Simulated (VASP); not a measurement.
**WSe2: single point with PBE+D3(BJ)**

WSe2, a slab with vacuum:

```xyz
6
Lattice="3.2855 0.0000 0.0000 -1.6427 2.8453 0.0000 0.0000 0.0000 24.2386" Properties=species:S:1:pos:R:3 pbc="T T T"
Se    0.0000    1.8969    4.5000
Se    0.0000    1.8969    7.8693
Se    1.0952    1.2646   12.4793
Se    1.0952    1.2646   15.8486
W     1.6427    0.9484    6.1847
W    -0.5476    2.2130   14.1640
```

This cell differs from its parent crystal: layers slid over each other.

```
Program                : VASP 6.6.1
Task                   : single point
Functional             : PBE
Dispersion             : D3(BJ)
Potentials or basis    : VASP PAW PBE potentials, release 64 (Se, W_sv)
Cutoff                 : 520 eV
k mesh                 : 9 × 9 × 1
Occupations            : gaussian, width 0.05 eV
Spin                   : no spin polarisation
Dipole correction      : yes
Further INCAR settings : ALGO = Normal; EDIFF = 1e-06; NBANDS = 35
```

```
Largest force              : 0.114 eV/Å
Band gap on the k mesh     : 1.65 eV (least direct gap 1.66 eV)
Dispersion energy per atom : -0.362 eV
```

Forces on the atoms (eV/Å):
```
Se   0.000  0.000 -0.043
Se   0.000  0.000  0.114
Se   0.000  0.000 -0.114
Se   0.000  0.000  0.043
W   -0.001  0.000  0.023
W    0.001  0.000 -0.023
```

Levels at points of the mesh, in eV from the valence-band top:
| k point | band 24 | band 25 | band 26 | band 27 | band 28 | band 29 |
| --- | --- | --- | --- | --- | --- | --- |
| (0.00, 0.00, 0.00) | -1.17 | -0.51 | -0.33 | 2.99 | 2.99 | 2.99 |

Run time: 5.8 min on 1 thread of Oxide Virtual Turin-like Processor, with other jobs on the host, peak memory 0.39 GiB.

Caveat: the cell differs from its parent crystal (layers slid over each other); spin-orbit coupling is left out, which moves the levels of the heavy elements.
